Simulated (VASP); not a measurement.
# TiSi in VASP: notebook

The runs below take TiSi through single point, with PBEsol.

Program: VASP 6.6.1. These are calculated values, not measurements. Logs are shortened: lines on timing, memory, paths and dates and some standing lists are left out, and cuts for length are marked.

## (1) The cell of the first run

The typed cell holds 2 atoms: a = 2.768 Å, b = 2.796 Å, c = 3.779 Å, α = 90.12°, β = 90.23°, γ = 98.28°.

## (2) Single point, PBEsol

Contents of INCAR:

```
SYSTEM = TiSi
  ALGO = Normal
  EDIFF = 1E-6
  ENCUT = 520
  GGA = PS
  ISIF = 2
  ISMEAR = 0
  LASPH = .True.
  LCHARG = .True.
  LELF = .True.
  LREAL = .False.
  LVHAR = .True.
  LWAVE = .False.
  NBANDS = 15
  NELM = 80
  PREC = Accurate
  SIGMA = 0.1
```

Contents of KPOINTS:

```
k-points
0
Gamma
  8 8 6
  0 0 0
```

Contents of POSCAR:

```
TiSi
1.0
    1.8095908619     -2.0951344723     -0.0054632412
    1.8308888469      2.1134006668     -0.0030200312
   -0.0088839883      0.0021943956      3.7788288131
Ti Si
1 1
Direct
    0.4914330599      0.5029933751     -0.0152611325
   -0.0332980432     -0.0074852665      0.4997889997
```

Potentials or basis: VASP PAW PBE potentials, release 64 (Ti_sv, Si).

Launch:

```bash
$ cat potpaw_PBE.64/Ti_sv/POTCAR potpaw_PBE.64/Si/POTCAR > POTCAR
$ mpirun -np 1 vasp_std > vasp.out
```

OUTCAR:

```text
SYSTEM = TiSi
   EDIFF = 1E-6
   ENCUT = 520
   GGA = PS
   ISIF = 2
   ISMEAR = 0
   LASPH = .True.
   LREAL = .False.
   NELM = 80
   PREC = Accurate

 ion  position               nearest neighbor table
   1  0.491  0.503  0.985-   2 2.54   2 2.62   2 2.62   2 2.72   2 2.77   2 2.81   2 2.84   2 2.89

   2  0.967  0.993  0.500-   1 2.54   1 2.62   1 2.62   1 2.72   1 2.77   1 2.81   1 2.84   1 2.89

  LATTYP: Found a triclinic cell.
 ALAT       =     3.7788398933
 B/A-ratio  =     1.2419791627
 C/A-ratio  =     1.8350456349
 COS(alpha) =     0.0000454697
 COS(beta)  =     0.5409126712
 COS(gamma) =     0.8074962638

  Lattice vectors:

 A1 = (   0.0088839883,  -0.0021943956,  -3.7788288131)
 A2 = (   1.8184748502,  -2.0973288679,  -3.7842920543)
 A3 = (  -5.4411865824,   2.0746738822,  -3.7648822995)

Analysis of symmetry for initial positions (statically):
=====================================================================
 Subroutine PRICEL returns:
 Original cell was already a primitive cell.

 Routine SETGRP: Setting up the symmetry group for a
 triclinic supercell.

 Subroutine GETGRP returns: Found  1 space group operations
 (whereof  1 operations were pure point group operations)
 out of a pool of  2 trial point group operations.

The static configuration has the point symmetry C_1 .

Analysis of symmetry for dynamics (positions and initial velocities):
=====================================================================
 Subroutine PRICEL returns:
 Original cell was already a primitive cell.

 Routine SETGRP: Setting up the symmetry group for a
 triclinic supercell.

 Subroutine GETGRP returns: Found  1 space group operations
 (whereof  1 operations were pure point group operations)
 out of a pool of  2 trial point group operations.

The dynamic configuration has the point symmetry C_1 .

 Subroutine INISYM returns: Found  1 space group operations
 (whereof  1 operations are pure point group operations),
 and found     1 'primitive' translations

----------------------------------------------------------------------------------------

                                     Primitive cell

  volume of cell :      28.9470

  direct lattice vectors                    reciprocal lattice vectors
     1.809590862 -2.095134472 -0.005463241     0.275890142 -0.239009013  0.000787409
     1.830888847  2.113400667 -0.003020031     0.273504973  0.236227957  0.000505828
    -0.008883988  0.002194396  3.778828813     0.000617453 -0.000156754  0.264633800

  length of vectors
     2.768435911  2.796180514  3.778839893     0.365022326  0.361398498  0.264634567

  position of ions in fractional coordinates (direct lattice)
     0.491433060  0.502993375  0.984738867
     0.966701957  0.992514734  0.499789000

  ion indices of the primitive-cell ions
   primitive index   ion index
                 1           1
                 2           2

----------------------------------------------------------------------------------------

 KPOINTS: k-points

Automatic generation of k-mesh.
 Grid dimensions read from file:
 generate k-points for:    8    8    6

 Generating k-lattice:

  Cartesian coordinates                     Fractional coordinates (reciprocal lattice)
     0.034486268 -0.029876127  0.000098426     0.125000000 -0.000000000  0.000000000
     0.034188122  0.029528495  0.000063228     0.000000000  0.125000000  0.000000000
     0.000102909 -0.000026126  0.044105633    -0.000000000  0.000000000  0.166666667

  Length of vectors
     0.045627791  0.045174812  0.044105761

  Shift w.r.t. Gamma in fractional coordinates (k-lattice)
     0.000000000  0.000000000  0.000000000

 Subroutine IBZKPT returns following result:
 ===========================================

 Found    196 irreducible k-points:

 Following reciprocal coordinates:
            Coordinates               Weight
  0.000000  0.000000  0.000000      1.000000
  0.125000 -0.000000 -0.000000      2.000000
  0.250000 -0.000000 -0.000000      2.000000
  0.375000 -0.000000 -0.000000      2.000000
  0.500000 -0.000000 -0.000000      1.000000
  0.000000  0.125000 -0.000000      2.000000
[... 16 lines left out ...]
  0.125000  0.375000 -0.000000      2.000000
  0.250000  0.375000 -0.000000      2.000000
 [... further k-points ...]
   k-points           NKPTS =    196   k-points in BZ     NKDIM =    196   number of bands    NBANDS=     15
   number of dos      NEDOS =    301   number of ions     NIONS =      2
   total plane-waves  NPLWV =  16128
   dimension x,y,z NGX =    24 NGY =   24 NGZ =   28
   dimension x,y,z NGXF=    48 NGYF=   48 NGZF=   56
   ions per type =               1   1
   NGX,Y,Z   is equivalent  to a cutoff of  14.41, 14.27, 12.32 a.u.
   NGXF,Y,Z  is equivalent  to a cutoff of  28.82, 28.54, 24.64 a.u.
 SYSTEM =  TiSi
   PREC   = accura    normal or accurate (medium, high low for compatibility)
   ISTART =      0    job   : 0-new  1-cont  2-samecut
[... 67 lines left out ...]
      3     -22.3870      2.00000
      4     -22.2913      2.00000
      5      -1.6033      2.00000
      6       7.6757      2.00000
      7       8.5950      2.00000
      8       8.9727      2.00000
      9      11.8258      0.00000
     10      12.4711      0.00000
     11      13.0898      0.00000
     12      15.3378      0.00000
     13      16.1414      0.00000
     14      16.6604      0.00000
     15      18.6326      0.00000

 k-point     2 :       0.1250   -0.0000   -0.0000
  band No.  band energies     occupation
      1     -46.2918      2.00000
      2     -22.8038      2.00000
      3     -22.4361      2.00000
      4     -22.3263      2.00000
      5      -1.2855      2.00000
      6       7.8942      2.00000
      7       8.3976      2.00000
      8       8.9490      2.00000
      9      12.0612      0.00000
     10      12.5712      0.00000
     11      12.7163      0.00000
     12      13.9299      0.00000
     13      16.0224      0.00000
     14      16.6663      0.00000
     15      19.8687      0.00000

 k-point     3 :       0.2500   -0.0000   -0.0000
  band No.  band energies     occupation
      1     -46.2646      2.00000
      2     -22.7764      2.00000
      3     -22.6340      2.00000
      4     -22.3272      2.00000
      5      -0.3576      2.00000
      6       7.7188      2.00000
      7       7.9570      2.00000
      8       8.7235      2.00000
      9      12.1198      0.00000
     10      12.3212      0.00000
     11      12.6197      0.00000
     12      13.2997      0.00000
     13      16.3767      0.00000
     14      16.8983      0.00000
     15      20.6362      0.00000

 k-point     4 :       0.3750   -0.0000   -0.0000
  band No.  band energies     occupation
      1     -46.2372      2.00000
      2     -22.8404      2.00000
      3     -22.7488      2.00000
      4     -22.3144      2.00000
      5       1.1073      2.00000
      6       5.6204      2.00000
      7       7.4885      2.00000
      8       9.1644      2.00000
      9      11.7378      0.00000
     10      12.4204      0.00000
     11      13.4516      0.00000
     12      14.4788      0.00000
     13      15.8230      0.00000
     14      17.8110      0.00000
     15      18.7907      0.00000
[... 307 lines left out ...]
 k-point    22 :       0.0000    0.3750   -0.0000
  band No.  band energies     occupation
      1     -46.2437      2.00000
      2     -22.8286      2.00000
      3     -22.7539      2.00000
      4     -22.2921      2.00000
      5       1.0470      2.00000
      6       5.5199      2.00000
      7       7.4413      2.00000
      8       9.1305      2.00000
      9      11.8462      0.00000
     10      12.4842      0.00000
     11      13.3541      0.00000
     12      14.4816      0.00000
     13      15.7695      0.00000
     14      18.0332      0.00000
     15      18.7494      0.00000

 k-point    23 :       0.1250    0.3750   -0.0000
  band No.  band energies     occupation
      1     -46.2326      2.00000
      2     -22.8206      2.00000
      3     -22.7429      2.00000
      4     -22.3804      2.00000
      5       1.5489      2.00000
      6       5.4472      2.00000
      7       7.5635      2.00000
      8       9.0886      2.00000
      9      11.6035      0.00000
     10      11.7249      0.00000
     11      13.4573      0.00000
     12      15.2443      0.00000
     13      15.7044      0.00000
     14      16.2929      0.00000
     15      18.4368      0.00000

 k-point    24 :       0.2500    0.3750   -0.0000
  band No.  band energies     occupation
      1     -46.2067      2.00000
      2     -22.7902      2.00000
      3     -22.7183      2.00000
      4     -22.5819      2.00000
      5       2.5076      2.00000
      6       5.8653      2.00000
      7       8.0722      2.00000
      8       8.3812      2.00000
      9      10.4583      0.00003
     10      11.3586      0.00000
     11      13.1759      0.00000
     12      14.0158      0.00000
     13      16.4374      0.00000
     14      17.5838      0.00000
     15      18.5736      0.00000

 [... further k-points ...]

------------------------ aborting loop because EDIFF is reached ----------------------------------------

  FORCE on cell =-STRESS in cart. coord.  units (eV):
  Direction    XX          YY          ZZ          XY          YZ          ZX
  --------------------------------------------------------------------------------------
  -------------------------------------------------------------------------------------
  Total       -0.3447215     -0.7673056     -0.1550550     -0.0886082      0.0351516      0.0191011
  in kB      -19.0798811    -42.4693622     -8.5820887     -4.9043489      1.9455972      1.0572230
  external PRESSURE =     -23.3771107 kB  Pullay stress =       0.0000000 kB

 VOLUME and BASIS-vectors are now :
 -----------------------------------------------------------------------------
  energy-cutoff  :      520.00
  volume of cell :       28.95
      direct lattice vectors                 reciprocal lattice vectors
     1.809590862 -2.095134472 -0.005463241     0.275890142 -0.239009013  0.000787409
     1.830888847  2.113400667 -0.003020031     0.273504973  0.236227957  0.000505828
    -0.008883988  0.002194396  3.778828813     0.000617453 -0.000156754  0.264633800

 POSITION                                       TOTAL-FORCE (eV/Angst)
 -----------------------------------------------------------------------------------
      1.80147      0.03557      3.71696        -0.388756      0.027914      0.451242
      3.56208      0.07331      1.88034         0.388756     -0.027914     -0.451242
 -----------------------------------------------------------------------------------
    total drift:                                0.000073     -0.000054     -0.000111

  FREE ENERGIE OF THE ION-ELECTRON SYSTEM (eV)
  ---------------------------------------------------
  free  energy   TOTEN  =       -15.2914992855 eV

  energy  without entropy=      -15.2849475501  energy(sigma->0) =      -15.28822342
```

Wall time 89 s (1 thread of Intel Xeon 8259CL, shared host); peak memory 0.21 GiB.

What came out:

```yaml
Free_energy: -15.2915 eV
Pressure: -2.3 GPa
Largest_force: 0.596 eV/Å
Band_gap_on_the_k_mesh: zero (bands 8 and 9 overlap by 1.63 eV)
```

Forces in eV/Å, atoms in the order of the input:
```
Ti  -0.389  0.028  0.451
Si   0.389 -0.028 -0.451
```

Stress tensor (GPa, compression positive):
```
-1.91 -0.49  0.11
-0.49 -4.25  0.19
 0.11  0.19 -0.86
```

Caveat: the PAW data sets were made with another functional, which shifts forces and pressure a little.

## (3) Single point, PBEsol (atoms moved at random and the cell strained at random)

Contents of INCAR:

```
SYSTEM = TiSi
ALGO = Normal ; EDIFF = 1E-6
ENCUT = 520 ; GGA = PS
ISIF = 2 ; ISMEAR = 0
LASPH = .True. ; LCHARG = .False.
LREAL = .False. ; LWAVE = .False.
NBANDS = 15 ; NELM = 80
PREC = Accurate ; SIGMA = 0.1
```

Contents of KPOINTS:

```
k-points
0
Gamma
  10 10 8
  0 0 0
```

POSCAR is that of step 2.

Potentials or basis: VASP PAW PBE potentials, release 64 (Ti_sv, Si).

Launch:

```bash
$ cat potpaw_PBE.64/Ti_sv/POTCAR potpaw_PBE.64/Si/POTCAR > POTCAR
$ mpirun -np 1 vasp_std > vasp.out
```

Wall time 3.1 min (1 thread of Intel Xeon 8259CL, shared host); peak memory 0.29 GiB.

The run converged. Its results:

```yaml
Free_energy: -15.2977 eV
Pressure: -2.5 GPa
Largest_force: 0.614 eV/Å
Band_gap_on_the_k_mesh: zero (bands 8 and 9 overlap by 1.46 eV)
```

Forces on the atoms (eV/Å):
```
Ti  -0.391  0.032  0.472
Si   0.391 -0.032 -0.472
```

Stress tensor (GPa, compression positive):
```
-3.38 -0.88  0.14
-0.88 -2.90  0.15
 0.14  0.15 -1.10
```

Levels at points of the mesh, in eV from the Fermi level:
| k point | band 4 | band 5 | band 6 | band 7 | band 8 | band 9 | band 10 | band 11 | band 12 | band 13 |
| --- | --- | --- | --- | --- | --- | --- | --- | --- | --- | --- |
| (0.00, 0.00, 0.00) | -32.42 | -11.76 | -2.47 | -1.56 | -1.17 | 1.67 | 2.33 | 2.95 | 5.18 | 5.98 |
| (0.50, 0.00, 0.00) | -32.45 | -7.58 | -6.37 | -2.82 | -0.82 | 1.55 | 2.32 | 4.34 | 4.84 | 5.32 |
| (0.00, 0.50, 0.00) | -32.42 | -7.72 | -6.39 | -2.87 | -0.85 | 1.66 | 2.38 | 4.28 | 4.73 | 5.33 |
| (0.50, 0.50, 0.00) | -32.82 | -5.83 | -3.74 | -1.73 | -1.20 | -0.85 | -0.32 | 2.84 | 3.35 | 4.24 |
| (0.00, 0.00, 0.50) | -32.42 | -10.37 | -6.52 | -0.86 | 0.59 | 0.62 | 1.65 | 3.02 | 6.91 | 8.08 |
| (0.50, 0.00, 0.50) | -32.45 | -7.88 | -4.82 | -2.57 | -1.71 | 1.44 | 1.74 | 1.81 | 3.38 | 5.96 |
| (0.00, 0.50, 0.50) | -32.42 | -8.00 | -4.82 | -2.67 | -1.74 | 1.42 | 1.83 | 1.91 | 3.36 | 5.80 |
| (0.50, 0.50, 0.50) | -32.85 | -4.87 | -3.91 | -3.49 | -2.96 | 2.15 | 2.59 | 2.66 | 4.19 | 4.25 |

Caveat: the cell differs from its parent crystal (atoms moved at random and the cell strained at random); the PAW data sets were made with another functional, which shifts forces and pressure a little.

## (4) Single point, PBEsol

Contents of INCAR:

```
ALGO = Normal
EDIFF = 1E-7
ENCUT = 520
GGA = PS
ISIF = 2
ISMEAR = 0
LASPH = True
LCHARG = False
LREAL = False
LWAVE = False
NBANDS = 15
NELM = 80
PREC = Accurate
SIGMA = 0.1
```

Contents of KPOINTS:

```
k-points
0
Gamma
  10 10 8
```

POSCAR is that of step 3.

Launch:

```bash
$ cat potpaw_PBE.64/Ti_sv/POTCAR potpaw_PBE.64/Si/POTCAR > POTCAR
$ mpirun -np 1 vasp_std > vasp.out
```

It took 3.3 min on 1 thread of Intel Xeon 8259CL, shared host; peak memory 0.29 GiB.

The run converged. Its results:

- Free energy: -15.2977 eV
- Pressure: -2.5 GPa
- Largest force: 0.614 eV/Å
- Band gap on the k mesh: zero (bands 8 and 9 overlap by 1.46 eV)

Forces in eV/Å, atoms in the order of the input:
```
Ti  -0.392  0.032  0.472
Si   0.392 -0.032 -0.472
```

Stress tensor (GPa, compression positive):
```
-3.38 -0.88  0.14
-0.88 -2.90  0.15
 0.14  0.15 -1.10
```

Levels at points of the mesh, in eV from the Fermi level:
| k point | band 6 | band 7 | band 8 | band 9 | band 10 | band 11 |
| --- | --- | --- | --- | --- | --- | --- |
| (0.00, 0.00, 0.00) | -2.47 | -1.56 | -1.17 | 1.67 | 2.33 | 2.95 |
| (0.50, 0.00, 0.00) | -6.37 | -2.82 | -0.82 | 1.55 | 2.32 | 4.34 |
| (0.00, 0.50, 0.00) | -6.39 | -2.87 | -0.85 | 1.66 | 2.38 | 4.28 |
| (0.50, 0.50, 0.00) | -3.74 | -1.73 | -1.20 | -0.85 | -0.32 | 2.84 |
| (0.00, 0.00, 0.50) | -6.52 | -0.86 | 0.59 | 0.62 | 1.65 | 3.02 |
| (0.50, 0.00, 0.50) | -4.82 | -2.57 | -1.71 | 1.44 | 1.74 | 1.81 |
| (0.00, 0.50, 0.50) | -4.82 | -2.67 | -1.74 | 1.42 | 1.83 | 1.91 |
| (0.50, 0.50, 0.50) | -3.91 | -3.49 | -2.96 | 2.15 | 2.59 | 2.66 |

Caveat: the PAW data sets were made with another functional, which shifts forces and pressure a little.

## (5) Single point, PBEsol

This run uses another cell than the first one, of 14.63 Å³/atom.

Contents of INCAR:

```
  ALGO = Normal
  EDIFF = 1E-6
  ENCUT = 520
  GGA = PS
  ISIF = 2
  ISMEAR = 0
  LASPH = True
  LCHARG = False
  LREAL = False
  LWAVE = False
  NBANDS = 15
  NELM = 100
  PREC = Accurate
  SIGMA = 0.1
```

Contents of KPOINTS:

```
k-points
0
Gamma
  16 16 12
```

Contents of POSCAR:

```
TiSi
1.0
    1.8161780000     -2.1176240000      0.0000000000
    1.8161780000      2.1176240000      0.0000000000
    0.0000000000      0.0000000000      3.8039340000
Ti Si
1 1
Direct
    0.5000000000      0.5000000000      0.0000000000
    0.0000000000      0.0000000000      0.5000000000
```

Launch:

```bash
$ cat potpaw_PBE.64/Ti_sv/POTCAR potpaw_PBE.64/Si/POTCAR > POTCAR
$ mpirun -np 1 vasp_std > vasp.out
```

Wall time 4 min (1 thread of Intel Xeon 8259CL, shared host); peak memory 0.33 GiB.

Results (log left out):

```
Free energy            : -15.3154 eV
Pressure               : -4.3 GPa
Band gap on the k mesh : zero (bands 8 and 9 overlap by 1.65 eV)
```

Stress tensor (GPa, compression positive):
```
-4.27  0.00  0.00
 0.00 -4.85  0.00
 0.00  0.00 -3.79
```

Levels at points of the mesh, in eV from the Fermi level:
| k point | band 6 | band 7 | band 8 | band 9 | band 10 | band 11 |
| --- | --- | --- | --- | --- | --- | --- |
| (0.00, 0.00, 0.00) | -2.41 | -1.65 | -1.12 | 1.67 | 2.33 | 2.90 |
| (0.50, 0.00, 0.00) | -6.32 | -2.84 | -0.83 | 1.65 | 2.33 | 4.26 |
| (0.50, 0.50, 0.00) | -3.73 | -1.50 | -1.28 | -0.86 | -0.31 | 2.86 |
| (0.00, 0.00, 0.50) | -6.48 | -0.82 | 0.58 | 0.62 | 1.68 | 2.97 |
| (0.50, 0.00, 0.50) | -4.78 | -2.60 | -1.73 | 1.39 | 1.81 | 1.84 |
| (0.50, 0.50, 0.50) | -3.81 | -3.35 | -3.10 | 2.14 | 2.59 | 2.65 |

Caveat: the cell stands under tension; the PAW data sets were made with another functional, which shifts forces and pressure a little.

## (6) Single point, PBEsol

This run uses another cell than the first one, of 14.63 Å³/atom.

Contents of INCAR:

```
SYSTEM = TiSi
ALGO     = Normal         ! electronic algorithm
EDIFF    = 1E-6           ! SCF threshold, eV
ENCUT    = 520            ! plane-wave cutoff, eV
GGA      = PS             ! functional
ISIF     = 2              ! what is computed and relaxed
ISMEAR   = 0              ! smearing method
LASPH    = .TRUE.         ! aspherical terms in the spheres
LCHARG   = .FALSE.        ! write CHGCAR
LREAL    = .FALSE.        ! projectors in reciprocal space
LWAVE    = .FALSE.        ! write WAVECAR
NBANDS   = 15             ! bands
NELM     = 100            ! most SCF steps
PREC     = Accurate       ! precision mode
SIGMA    = 0.1            ! smearing width, eV
```

Contents of KPOINTS:

```
k-points
0
G
  16 16 12
  0 0 0
```

POSCAR is that of step 5.

Potentials or basis: VASP PAW PBE potentials, release 64 (Ti_sv, Si).

Launch:

```bash
$ cat potpaw_PBE.64/Ti_sv/POTCAR potpaw_PBE.64/Si/POTCAR > POTCAR
$ mpirun -np 1 vasp_std > vasp.out
```

Wall time 4 min (1 thread of Intel Xeon 8259CL, shared host); peak memory 0.33 GiB.

The run converged. Its results:

* Free energy: -15.3154 eV
* Pressure: -4.3 GPa
* Band gap on the k mesh: zero (bands 8 and 9 overlap by 1.65 eV)

Stress tensor (GPa, compression positive):
```
-4.27  0.00  0.00
 0.00 -4.85  0.00
 0.00  0.00 -3.79
```

Levels at points of the mesh, in eV from the Fermi level:
```
           k point  band 6  band 7  band 8  band 9  band 10  band 11
(0.00, 0.00, 0.00)   -2.41   -1.65   -1.12    1.67     2.33     2.90
(0.50, 0.00, 0.00)   -6.32   -2.84   -0.83    1.65     2.33     4.26
(0.50, 0.50, 0.00)   -3.73   -1.50   -1.28   -0.86    -0.31     2.86
(0.00, 0.00, 0.50)   -6.48   -0.82    0.58    0.62     1.68     2.97
(0.50, 0.00, 0.50)   -4.78   -2.60   -1.73    1.39     1.81     1.84
(0.50, 0.50, 0.50)   -3.81   -3.35   -3.10    2.14     2.59     2.65
```

Caveat: the cell stands under tension; the PAW data sets were made with another functional, which shifts forces and pressure a little.

## (7) The runs side by side

| cell | k mesh | gap on the mesh (eV) | pressure (GPa) | largest force (eV/Å) |
| --- | --- | --- | --- | --- |
| a = 2.768, b = 2.796, c = 3.779 Å, angles 90.1, 90.2, 98.3°, 2 atoms, atomic positions A | 8 × 8 × 6 | none | -2.3 | 0.60 |
| a = 2.768, b = 2.796, c = 3.779 Å, angles 90.1, 90.2, 98.3°, 2 atoms, atomic positions A | 10 × 10 × 8 | none | -2.5 | 0.61 |
| a = 2.790, b = 2.790, c = 3.804 Å, angles 90.0, 90.0, 98.8°, 2 atoms, atomic positions B | 16 × 16 × 12 | none | -4.3 | - |

Alike in all rows: task single point; level PBEsol; potentials or basis VASP PAW PBE potentials, release 64 (Ti_sv, Si); no spin polarisation; cutoff (eV) 520; smearing gaussian 0.1 eV.

Caveats: the PAW data sets were made with another functional, which shifts forces and pressure a little; the cell stands under tension (at least some runs).

Total energies depend on the potentials used, so only differences within one code and one set of settings carry meaning.
